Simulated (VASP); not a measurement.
# Al (Fm-3m) in VASP: relaxation of cell and atoms with PBEsol

Aim: the relaxation of cell and atoms of Al with PBEsol.

All numbers are computed with VASP 6.6.1; they aren't measurements. Logs are shortened: lines on timing, memory, paths and dates and some standing lists are left out, and cuts for length are marked.

## Step 1: The cell of the first run

Symmetry: Fm-3m, No. 225, cubic system. Conventional cell: a = 4.040 Å, b = 4.040 Å, c = 4.040 Å, α = 90.00°, β = 90.00°, γ = 90.00°. Within 3.8 Å of Al (site symmetry m-3m) lie 12 Al at 2.86 Å.

## Step 2: Relaxation of cell and atoms, PBEsol

Input file INCAR:

```
SYSTEM = Al
PREC = Accurate ; ENCUT = 500
EDIFF = 1E-7 ; ISMEAR = 1
SIGMA = 0.1 ; LREAL = .FALSE.
LASPH = .TRUE. ; NELM = 120
ALGO = Normal ; ISIF = 3
LWAVE = .FALSE. ; LCHARG = .FALSE.
GGA = PS ; IBRION = 2
NSW = 80 ; EDIFFG = -0.005
GGA_COMPAT = .FALSE. ; NELMIN = 4
```

Input file KPOINTS:

```
regular mesh
0
G
  24 24 24
  0 0 0
```

Input file POSCAR:

```
Al
1.0
    0.0000000000      2.0200000000      2.0200000000
    2.0200000000      0.0000000000      2.0200000000
    2.0200000000      2.0200000000      0.0000000000
Al
1
Direct
    0.0000000000      0.0000000000      0.0000000000
```

Potentials or basis: VASP PAW PBE potentials, release 64 (Al).

Started as:

```console
$ cat potpaw_PBE.64/Al/POTCAR > POTCAR
$ mpirun -np 1 vasp_std > vasp.out
```

OUTCAR:

```text
SYSTEM = Al
   PREC = Accurate
   ENCUT = 500
   EDIFF = 1E-7
   ISMEAR = 1
   LREAL = .FALSE.
   LASPH = .TRUE.
   NELM = 120
   ISIF = 3
   GGA = PS
   IBRION = 2
   NSW = 80
   EDIFFG = -0.005
   NELMIN = 4

 ion  position               nearest neighbor table
   1  0.000  0.000  0.000-

  LATTYP: Found a face centered cubic cell.
 ALAT       =     4.0400000000

  Lattice vectors:

 A1 = (   0.0000000000,   2.0200000000,   2.0200000000)
 A2 = (   2.0200000000,   0.0000000000,   2.0200000000)
 A3 = (   2.0200000000,   2.0200000000,   0.0000000000)

Analysis of symmetry for initial positions (statically):
=====================================================================
 Subroutine PRICEL returns:
 Original cell was already a primitive cell.

 Routine SETGRP: Setting up the symmetry group for a
 face centered cubic supercell.

 Subroutine GETGRP returns: Found 48 space group operations
 (whereof 48 operations were pure point group operations)
 out of a pool of 48 trial point group operations.

The static configuration has the point symmetry O_h .

Analysis of symmetry for dynamics (positions and initial velocities):
=====================================================================
 Subroutine PRICEL returns:
 Original cell was already a primitive cell.

 Routine SETGRP: Setting up the symmetry group for a
 face centered cubic supercell.

 Subroutine GETGRP returns: Found 48 space group operations
 (whereof 48 operations were pure point group operations)
 out of a pool of 48 trial point group operations.

The dynamic configuration has the point symmetry O_h .

 Subroutine INISYM returns: Found 48 space group operations
 (whereof 48 operations are pure point group operations),
 and found     1 'primitive' translations

----------------------------------------------------------------------------------------

                                     Primitive cell

  volume of cell :      16.4848

  direct lattice vectors                    reciprocal lattice vectors
     0.000000000  2.020000000  2.020000000    -0.247524752  0.247524752  0.247524752
[... 91 lines left out ...]
   ISYM   =      2    0-nonsym 1-usesym 2-fastsym
   POTIM  = 0.5000    time-step for ionic-motion
   TEBEG  =    0.0;   TEEND  =   0.0 temperature during run
   PSTRESS=    0.0 pullay stress
   NELECT =       3.0000    total number of electrons
   NUPDOWN=      -1.0000    fix difference up-down
   EMIN   =  10.00;   EMAX   =-10.00  energy-range for DOS
   EFERMI =   0.00;   METHOD = LEGACY
   ISMEAR =     1;   SIGMA  =   0.10  broadening in eV -4-tet -1-fermi 0-gaus
   EFERMI_NEDOS =   21; number of points for ismear=-14 and -15
   IALGO  =     38    algorithm
   IMIX   =      4    mixing-type and parameters
     AMIX     =   0.40;   BMIX     =  1.00
     AMIX_MAG =   1.60;   BMIX_MAG =  1.00
  volume/ion in A,a.u.               =      16.48       111.25
  Fermi-wavevector in a.u.,A,eV,Ry     =   0.927728  1.753151 11.710246  0.860679
  Thomas-Fermi vector in A             =   2.053828
   LORBIT       =      0    0 simple, 1 ext, 2 COOP (PROOUT), +10 PAW based schemes
   GGA     = PS    functional components
   LHFCALC =     F    Hartree Fock is set to
   AEXX    =    0.0000 exact exchange contribution
   IVDW    =     0    specifies the selected vdW correction
   LEPSILON=     F    determine dielectric tensor
   LRPA    =     F    only Hartree local field effects (RPA)
 conjugate gradient relaxation of ions
 non-spin polarized calculation
 Methfessel and Paxton  Order N= 1 SIGMA  =   0.10
  energy-cutoff  :      500.00
  volume of cell :       16.48
 maximum number of plane-waves:       444
 NGX is ok and might be reduce to    24

--------------------------------------- Ionic step        1  -------------------------------------------

 number of electron       3.0000000 magnetization

 Free energy of the ion-electron system (eV)
  ---------------------------------------------------
  ext. energy  EPLUGINS =         0.00000000
  ---------------------------------------------------
  free energy    TOTEN  =        -4.08911014 eV

  energy without entropy =       -4.08902094  energy(sigma->0) =       -4.08908041

------------------------ aborting loop because EDIFF is reached ----------------------------------------

  FORCE on cell =-STRESS in cart. coord.  units (eV):
  Direction    XX          YY          ZZ          XY          YZ          ZX
  --------------------------------------------------------------------------------------
  -------------------------------------------------------------------------------------
  Total       -0.1530453     -0.1530453     -0.1530453      0.0000000      0.0000000     -0.0000000
  in kB      -14.8746431    -14.8746431    -14.8746431      0.0000000      0.0000000     -0.0000000
  external PRESSURE =     -14.8746431 kB  Pullay stress =       0.0000000 kB
[... 57 lines left out ...]
--------------------------------------- Ionic step        3  -------------------------------------------

 number of electron       3.0000000 magnetization

 Free energy of the ion-electron system (eV)
  ---------------------------------------------------
  ext. energy  EPLUGINS =         0.00000000
  ---------------------------------------------------
  free energy    TOTEN  =        -4.09059569 eV

  energy without entropy =       -4.09056501  energy(sigma->0) =       -4.09058546

 E-fermi :   8.1666     XC(G=0): -10.3307

 val. band max:        8.1653428049   @ k =  -0.3333   0.3750   0.0417
 cond. band min:       8.1808396940   @ k =  -0.4583   0.3333   0.0417
 fundamental gap:      0.0154968892
 Fermi energy:         8.1666267999

 k-point     1 :       0.0000    0.0000    0.0000
  band No.  band energies     occupation
      1      -3.1087      2.00000
      2      20.8673      0.00000
      3      20.8673      0.00000
      4      20.8673      0.00000
      5      22.5121      0.00000
[... 177 lines left out ...]
 k-point    24 :       0.4583    0.0417    0.0000
  band No.  band energies     occupation
      1       2.2689      2.00000
      2       5.2042      2.00000
      3      18.5234      0.00000
      4      19.0355      0.00000
      5      19.7611      0.00000

 [... further k-points ...]

------------------------ aborting loop because EDIFF is reached ----------------------------------------

  FORCE on cell =-STRESS in cart. coord.  units (eV):
  Direction    XX          YY          ZZ          XY          YZ          ZX
  --------------------------------------------------------------------------------------
  -------------------------------------------------------------------------------------
  Total        0.0002278      0.0002278      0.0002278      0.0000000     -0.0000000     -0.0000000
  in kB        0.0225653      0.0225653      0.0225653      0.0000000     -0.0000000     -0.0000000
  external PRESSURE =       0.0225653 kB  Pullay stress =       0.0000000 kB
[... 16 lines left out ...]
  FREE ENERGIE OF THE ION-ELECTRON SYSTEM (eV)
  ---------------------------------------------------
  free  energy   TOTEN  =        -4.0905956862 eV

  energy  without entropy=       -4.0905650091  energy(sigma->0) =       -4.09058546

 reached required accuracy - stopping structural energy minimisation
```

Run time: 31 s. Hardware: 1 thread of Intel Xeon 8481C, shared host; peak memory 0.16 GiB.

What came out:

* Free energy: -4.0906 eV
* Relaxed volume: 16.17 Å³/atom
* Relaxed cell: a = 2.838 Å, b = 2.838 Å, c = 2.838 Å, α = 60.00°, β = 60.00°, γ = 60.00°
* Space group after relaxing (to 0.1 Å): Fm-3m (No. 225)
* Energy gained by relaxing: 1.5 meV/atom
* Ionic steps: 3
* Pressure after relaxing: 0.0 GPa
* Band gap on the k mesh: zero (an odd number of electrons rules out a gap without spin polarisation)

The path:
```
step  energy change (eV)  largest force (eV/Å)  pressure (GPa)  volume (Å³)
   1              0.0000                0.0000           -1.49        16.48
   2             -0.0014                0.0000            0.25        16.12
   3             -0.0015                0.0000            0.00        16.17
```

Final structure:
```cif
data_structure
_symmetry_space_group_name_H-M 'P 1'
_symmetry_Int_Tables_number 1
_cell_length_a 2.8385
_cell_length_b 2.8385
_cell_length_c 2.8385
_cell_angle_alpha 60.000
_cell_angle_beta 60.000
_cell_angle_gamma 60.000
_cell_volume 16.17
loop_
_atom_site_label
_atom_site_type_symbol
_atom_site_fract_x
_atom_site_fract_y
_atom_site_fract_z
_atom_site_occupancy
Al1 Al 0.00000 0.00000 0.00000 1
```

Levels at points of the mesh, in eV from the Fermi level:
```tsv
k point	band 1	band 2	band 3	band 4
(0.00, 0.00, 0.00)	-11.28	12.70	12.70	12.70
(0.50, 0.00, 0.00)	-4.68	-4.41	11.52	11.52
(0.50, 0.50, 0.00)	-2.97	-1.62	5.25	5.68
```

Caveat: the PAW data sets were made with another functional, which shifts forces and pressure a little.
